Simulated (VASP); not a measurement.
Wanted: the native input for a VASP 6.6.1 run.

| Item | Value |
| --- | --- |
| Task | single point |
| Functional | LDA |
| Potentials or basis | VASP PAW LDA potentials, release 64 (Ba_sv, O) |
| Cutoff | 600 eV |
| k mesh | 8 × 8 × 8 |
| Occupations | gaussian, width 0.02 eV |
| Spin | no spin polarisation |
| Dipole correction | no |
| Further INCAR settings | ALGO = Normal; EDIFF = 1e-06; NBANDS = 15 |

The structure of BaO lies in POSCAR:

```
BaO
1.0
    0.0000000000      2.7718419904      2.7718419904
    2.7718419904      0.0000000000      2.7718419904
    2.7718419904      2.7718419904      0.0000000000
Ba O
1 1
Direct
    0.0000000000      0.0000000000      0.0000000000
    0.5000000000      0.5000000000      0.5000000000
```

This cell differs from its parent crystal: strained cell.

One way to write it, as run:

INCAR

```
PREC = Accurate
ENCUT = 600
EDIFF = 1E-6
ISMEAR = 0
SIGMA = 0.02
LREAL = F
LASPH = T
NELM = 120
ALGO = Normal
ISIF = 2
LWAVE = F
LCHARG = F
GGA = CA
NBANDS = 15
GGA_COMPAT = F
```

KPOINTS

```
regular mesh
0
Gamma
  8 8 8
```

Potentials or basis: VASP PAW LDA potentials, release 64 (Ba_sv, O).

Launch:

```console
$ cat potpaw_LDA.64/Ba_sv/POTCAR potpaw_LDA.64/O/POTCAR > POTCAR
$ mpirun -np 1 vasp_std > vasp.out
```

Results of the run:

- Pressure: -2.8 GPa
- Band gap on the k mesh: 1.84 eV

Caveat: the cell differs from its parent crystal (strained cell); spin-orbit coupling is left out, which moves the levels of the heavy elements.

Wall time 12 s on 1 thread of Intel(R) Xeon(R) Platinum 8375C CPU @ 2.90GHz (Ice Lake), on a shared host, peak memory 0.16 GiB.
